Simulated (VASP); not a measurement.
# MgZn3O4 (P1) in VASP: a series of runs

MgZn3O4 is run at these levels: PBEsol; tasks: single point.

Program: VASP 6.6.1. These are calculated values, not measurements. Logs are shortened: lines on timing, memory, paths and dates and some standing lists are left out, and cuts for length are marked.

### Step 1. The cell of the first run

The typed cell holds 16 atoms: a = 8.499 Å, b = 4.249 Å, c = 4.249 Å, α = 90.00°, β = 90.00°, γ = 90.00°.

### Step 2. Single point, PBEsol

Contents of INCAR:

```
SYSTEM = MgZn3O4
PREC = Accurate ; ENCUT = 600
EDIFF = 1E-6 ; ISMEAR = -1
SIGMA = 0.05 ; LREAL = .False.
LASPH = .True. ; NELM = 120
ALGO = Normal ; ISIF = 2
LWAVE = .False. ; LCHARG = .True.
GGA = PS ; LELF = .True.
LVHAR = .True. ; NBANDS = 76
NELECT = 122.0 ; ISYM = 0
GGA_COMPAT = .False.
```

Contents of KPOINTS:

```
Automatic mesh
0
Gamma
  1 1 1
  0.25 0.25 0.25
```

Contents of POSCAR:

```
MgZn3O4
1.0
    8.4987960000      0.0000000000      0.0000000000
    0.0000000000      4.2493980000      0.0000000000
    0.0000000000      0.0000000000      4.2493980000
O Zn Mg
8 6 2
Direct
    0.2520770000      0.0351440000      0.9945670000
    0.7577260000      0.0069730000      0.9803710000
    0.9910480000      0.5205210000      0.9478270000
    0.4952540000      0.4948550000      0.9659300000
    0.9932210000      0.0069680000      0.5330520000
    0.4763870000      0.9703720000      0.4962550000
    0.2652370000      0.4990690000      0.4934390000
    0.7578020000      0.4895300000      0.4999630000
    0.0214100000      0.9897180000      0.9920510000
    0.2402560000      0.5072200000      0.0330630000
    0.7473040000      0.4673050000      0.9797120000
    0.7529210000      0.9882150000      0.5356120000
    0.9893540000      0.4613020000      0.5157140000
    0.5175800000      0.5241160000      0.4908570000
    0.5092340000      0.0299640000      0.9779690000
    0.2525880000      0.9758650000      0.4724350000
```

Potentials or basis: VASP PAW PBE potentials, release 64 (O, Zn, Mg).

On the command line:

```sh
> cat potpaw_PBE.64/O/POTCAR potpaw_PBE.64/Zn/POTCAR potpaw_PBE.64/Mg/POTCAR > POTCAR
> mpirun -np 1 vasp_std > vasp.out
```

OUTCAR:

```text
SYSTEM = MgZn3O4
   PREC = Accurate
   ENCUT = 600
   EDIFF = 1E-6
   ISMEAR = -1
   LREAL = .False.
   LASPH = .True.
   NELM = 120
   ISIF = 2
   GGA = PS
   NELECT = 122.0
   ISYM = 0

 ion  position               nearest neighbor table
   1  0.252  0.035  0.995-   9 1.97  10 2.02  16 2.05  15 2.19  16 2.23  10 2.25
   2  0.758  0.007  0.980-  12 1.89  11 1.96  15 2.11   9 2.24  11 2.29  12 2.36
   3  0.991  0.521  0.948-  13 1.85   9 2.02  11 2.09  10 2.15   9 2.28  13 2.43
   4  0.495  0.495  0.966-  15 1.98  14 2.03  11 2.15  10 2.19  14 2.24  15 2.28
   5  0.993  0.007  0.533-  13 1.93   9 1.97  12 2.04  16 2.22   9 2.31  13 2.32
   6  0.476  0.970  0.496-  16 1.90  14 1.93  15 2.08  15 2.23  12 2.36  14 2.38
   7  0.265  0.499  0.493-  10 1.97  16 2.03  14 2.15  16 2.23  10 2.30  13 2.35
   8  0.758  0.490  0.500-  13 1.97  11 2.04  14 2.05  12 2.12  12 2.14  11 2.21
   9  0.021  0.990  0.992-   5 1.97   1 1.97   3 2.02   2 2.24   3 2.28   5 2.31  10 2.77  16 2.83
                            13 2.86  10 2.89  16 2.96  12 2.99  13 3.01  13 3.04
  10  0.240  0.507  0.033-   7 1.97   1 2.02   3 2.15   4 2.19   1 2.25   7 2.30  16 2.73   9 2.77
                             9 2.89  16 2.93  13 2.97  15 3.06  16 3.11  15 3.20  16 3.28
  11  0.747  0.467  0.980-   2 1.96   8 2.04   3 2.09   4 2.15   8 2.21   2 2.29  15 2.75  12 2.78
                            13 2.85  14 2.86  12 2.91  14 2.93  15 3.13
  12  0.753  0.988  0.536-   2 1.89   5 2.04   8 2.12   8 2.14   6 2.36   2 2.36  11 2.78  15 2.80
                            14 2.82  13 2.84  11 2.91   9 2.99  13 3.01  14 3.04  15 3.15
  13  0.989  0.461  0.516-   3 1.85   5 1.93   8 1.97   5 2.32   7 2.35   3 2.43  12 2.84  11 2.85
                             9 2.86  10 2.97   9 3.01  12 3.01   9 3.04  16 3.05  16 3.13
  14  0.518  0.524  0.491-   6 1.93   4 2.03   8 2.05   7 2.15   4 2.24   6 2.38  12 2.82  11 2.86
                            11 2.93  15 2.95  16 2.96  15 2.98  15 3.03  12 3.04  15 3.06  16 3.24
  15  0.509  0.030  0.978-   4 1.98   6 2.08   2 2.11   1 2.19   6 2.23   4 2.28  11 2.75  12 2.80
                            14 2.95  14 2.98  14 3.03  16 3.04  14 3.06  10 3.06  16 3.07  11 3.13
  16  0.253  0.976  0.472-   6 1.90   7 2.03   1 2.05   5 2.22   7 2.23   1 2.23  10 2.73   9 2.83
                            10 2.93   9 2.96  14 2.96  15 3.04  13 3.05  15 3.07  10 3.11  13 3.13

IMPORTANT INFORMATION: All symmetrisations will be switched off!
NOSYMM: (Re-)initialisation of all symmetry stuff for point group C_1.

----------------------------------------------------------------------------------------

                                     Primitive cell

  volume of cell :     153.4660

  direct lattice vectors                    reciprocal lattice vectors
     8.498796000  0.000000000  0.000000000     0.117663726  0.000000000  0.000000000
     0.000000000  4.249398000  0.000000000     0.000000000  0.235327451  0.000000000
     0.000000000  0.000000000  4.249398000     0.000000000  0.000000000  0.235327451

  length of vectors
     8.498796000  4.249398000  4.249398000     0.117663726  0.235327451  0.235327451

  position of ions in fractional coordinates (direct lattice)
[... 104 lines left out ...]
   IMIX   =      4    mixing-type and parameters
     AMIX     =   0.40;   BMIX     =  1.00
     AMIX_MAG =   1.60;   BMIX_MAG =  1.00
  volume/ion in A,a.u.               =       9.59        64.73
  Fermi-wavevector in a.u.,A,eV,Ry     =   1.516552  2.865868 31.292456  2.299931
  Thomas-Fermi vector in A             =   2.625927
   LORBIT       =      0    0 simple, 1 ext, 2 COOP (PROOUT), +10 PAW based schemes
   GGA     = PS    functional components
   LHFCALC =     F    Hartree Fock is set to
   AEXX    =    0.0000 exact exchange contribution
   IVDW    =     0    specifies the selected vdW correction
   LEPSILON=     F    determine dielectric tensor
   LRPA    =     F    only Hartree local field effects (RPA)
 non-spin polarized calculation
  energy-cutoff  :      600.00
  volume of cell :      153.47
 maximum number of plane-waves:      5121
 NGX is ok and might be reduce to    70

 number of electron     121.9999990 magnetization

 Free energy of the ion-electron system (eV)
  ---------------------------------------------------
  ext. energy  EPLUGINS =         0.00000000
  ---------------------------------------------------
  free energy    TOTEN  =       -84.57703789 eV

  energy without entropy =      -84.43568004  energy(sigma->0) =      -84.50635896

 E-fermi :   2.2098     XC(G=0): -12.1297

 val. band max:        2.1906346791   @ k =   0.2500   0.2500   0.2500
 cond. band min:       2.2282961877   @ k =   0.2500  -0.2500  -0.2500
 fundamental gap:      0.0376615086
 Fermi energy:         2.2098213047

 k-point     1 :       0.2500    0.2500    0.2500
  band No.  band energies     occupation
      1     -15.6101      2.00000
      2     -15.0429      2.00000
      3     -14.7285      2.00000
      4     -14.6595      2.00000
      5     -14.5353      2.00000
      6     -14.1999      2.00000
[... 293 lines left out ...]
     72      12.2159      0.00000
     73      12.3055      0.00000
 [bands above 73 left out]

------------------------ aborting loop because EDIFF is reached ----------------------------------------

  FORCE on cell =-STRESS in cart. coord.  units (eV):
  Direction    XX          YY          ZZ          XY          YZ          ZX
  --------------------------------------------------------------------------------------
  -------------------------------------------------------------------------------------
  Total      -14.5769802     -8.3334128     -7.7200061     -0.2124977      0.7977703      0.3204851
  in kB     -152.1829239    -87.0004012    -80.5964668     -2.2184654      8.3286806      3.3458482
  external PRESSURE =    -106.5932640 kB  Pullay stress =       0.0000000 kB

 VOLUME and BASIS-vectors are now :
 -----------------------------------------------------------------------------
  energy-cutoff  :      600.00
  volume of cell :      153.47
      direct lattice vectors                 reciprocal lattice vectors
     8.498796000  0.000000000  0.000000000     0.117663726  0.000000000  0.000000000
     0.000000000  4.249398000  0.000000000     0.000000000  0.235327451  0.000000000
     0.000000000  0.000000000  4.249398000     0.000000000  0.000000000  0.235327451

 POSITION                                       TOTAL-FORCE (eV/Angst)
 -----------------------------------------------------------------------------------
      2.14235      0.14934      4.22631        -0.286677     -0.931186     -0.011998
      6.43976      0.02963      4.16599        -0.321272     -0.654713      1.675959
      8.42271      2.21190      4.02769         0.485893     -0.207999      2.635912
      4.20906      2.10284      4.10462         0.654023      0.626598      0.851288
      8.44118      0.02961      2.26515         0.673342     -0.768784     -1.809507
      4.04872      4.12350      2.10879         2.482340      1.185414     -0.489480
[... 8 lines left out ...]
      4.32788      0.12733      4.15578        -1.022115     -1.229318      0.502817
      2.14669      4.14684      2.00756        -0.708409      0.994496      1.115423
 -----------------------------------------------------------------------------------
    total drift:                               -0.000225     -0.001332     -0.000973

  FREE ENERGIE OF THE ION-ELECTRON SYSTEM (eV)
  ---------------------------------------------------
  free  energy   TOTEN  =       -84.5770378853 eV

  energy  without entropy=      -84.4356800375  energy(sigma->0) =      -84.50635896
```

OSZICAR:

```text
N       E                     dE             d eps       ncg     rms          rms(c)
DAV:   1     0.157535408222E+04    0.15754E+04   -0.59745E+04   608   0.253E+03
DAV:   2     0.232594923274E+03   -0.13428E+04   -0.12660E+04   608   0.641E+02
DAV:   3    -0.682377896569E+02   -0.30083E+03   -0.29024E+03   640   0.251E+02
[... 14 lines left out ...]
DAV:  18    -0.845770478074E+02    0.15415E-04   -0.16753E-04   728   0.126E-01    0.392E-02
DAV:  19    -0.845770437804E+02    0.40270E-05   -0.92158E-05   872   0.208E-01    0.256E-02
DAV:  20    -0.845770389247E+02    0.48557E-05   -0.48964E-05   888   0.866E-02    0.113E-02
DAV:  21    -0.845770382515E+02    0.67319E-06   -0.12139E-05   640   0.380E-02    0.668E-03
DAV:  22    -0.845770378853E+02    0.36615E-06   -0.23097E-06   380   0.182E-02
   1 F= -.84577038E+02 E0= -.84506359E+02  d E =-.141358E+00
```

stdout:

```text
POSCAR found type information on POSCAR O ZnMg
 POSCAR found :  3 types and      16 ions
 scaLAPACK will be used
 -----------------------------------------------------------------------------
|                                                                             |
|                                                                             |
|     You enforced a specific xc type in the INCAR file but a different       |
|     I HOPE YOU KNOW WHAT YOU ARE DOING!                                     |
|                                                                             |
 -----------------------------------------------------------------------------

 LDA part: xc-table for (Slater+PW92), standard interpolation
 POSCAR, INCAR and KPOINTS ok, starting setup
 FFT: planning ... GRIDC
 FFT: planning ... GRID_SOFT
 FFT: planning ... GRID
 WAVECAR not read
 entering main loop
 the old and the new charge density differ
 old charge density:   124.00000 new  122.00000
    0.254E+01
```

Run time: 3.2 min. Hardware: 1 thread of Intel Xeon 8481C, shared host; peak memory 0.29 GiB.

Results:

| Property | Result |
| --- | --- |
| Free energy | -84.5770 eV |
| Largest force | 2.794 eV/Å |

Forces on the atoms (eV/Å):
```
O   -0.287 -0.931 -0.012
O   -0.321 -0.655  1.676
O    0.486 -0.208  2.636
O    0.654  0.627  0.851
O    0.673 -0.769 -1.810
O    2.482  1.185 -0.489
O   -0.821 -0.187  0.171
O   -0.936  0.203 -0.896
Zn  -0.961  0.154  0.648
Zn   0.643 -0.068 -1.196
Zn   0.163  1.237  1.003
Zn  -0.068 -0.336 -1.919
Zn   0.984  0.865 -1.860
Zn  -0.962 -0.882 -0.422
Mg  -1.022 -1.229  0.503
Mg  -0.708  0.994  1.115
```

Caveat: the k points lie up to 0.74 Å⁻¹ apart; the cell carries a net charge on a neutralising background, which shifts energy and pressure; the cell is charged against a uniform background, so pressure and absolute levels hang on convention; the PAW data sets were made with another functional, which shifts forces and pressure a little.

### Step 3. Single point, PBEsol

Contents of INCAR:

```
SYSTEM = MgZn3O4
PREC = Accurate
ENCUT = 600
EDIFF = 1E-6
ISMEAR = -5
SIGMA = 0.05
LREAL = .False.
LASPH = .True.
NELM = 120
ALGO = Normal
ISIF = 2
LWAVE = .False.
LCHARG = .False.
GGA = PS
NBANDS = 76
GGA_COMPAT = .False.
```

Contents of KPOINTS:

```
Automatic mesh
0
Gamma
  2 2 2
  0.5 0.5 0.5
```

POSCAR is that of step 2.

Potentials or basis: VASP PAW PBE potentials, release 64 (O, Zn, Mg).

On the command line:

```sh
> cat potpaw_PBE.64/O/POTCAR potpaw_PBE.64/Zn/POTCAR potpaw_PBE.64/Mg/POTCAR > POTCAR
> mpirun -np 1 vasp_std > vasp.out
```

Wall time 1.7 min (1 thread of Intel Xeon (Emerald Rapids), shared host); peak memory 0.3 GiB.

It converged, with:

* Free energy: -79.6516 eV
* Pressure: 8.8 GPa
* Largest force: 3.001 eV/Å
* Band gap on the k mesh: 3.95 eV (least direct gap 3.97 eV)

Forces on the atoms (eV/Å):
```
O    0.112 -1.092 -0.026
O   -0.793 -0.703  1.760
O    0.475 -0.297  2.867
O    0.900  0.562  0.963
O    0.812 -0.900 -2.015
O    2.529  1.549 -0.466
O   -1.237 -0.191  0.157
O   -0.958  0.200 -0.993
Zn  -1.044  0.159  0.741
Zn   0.629  0.000 -1.173
Zn   0.229  1.254  1.021
Zn  -0.023 -0.312 -1.977
Zn   1.206  0.987 -1.952
Zn  -1.121 -0.995 -0.425
Mg  -1.097 -1.115  0.458
Mg  -0.619  0.896  1.061
```

Stress tensor (GPa, compression positive):
```
 5.02  0.13  0.69
 0.13 10.45  0.56
 0.69  0.56 10.86
```

Levels at points of the mesh, in eV from the valence-band top:
| k point | band 58 | band 59 | band 60 | band 61 | band 62 | band 63 | band 64 | band 65 | band 66 | band 67 |
| --- | --- | --- | --- | --- | --- | --- | --- | --- | --- | --- |
| (0.25, 0.25, 0.25) | -0.62 | -0.48 | -0.31 | -0.09 | -0.02 | 3.98 | 4.83 | 6.08 | 6.35 | 6.58 |

Caveat: the k points lie up to 0.74 Å⁻¹ apart; the PAW data sets were made with another functional, which shifts forces and pressure a little; a shifted mesh leaves out Γ, where band edges can lie.
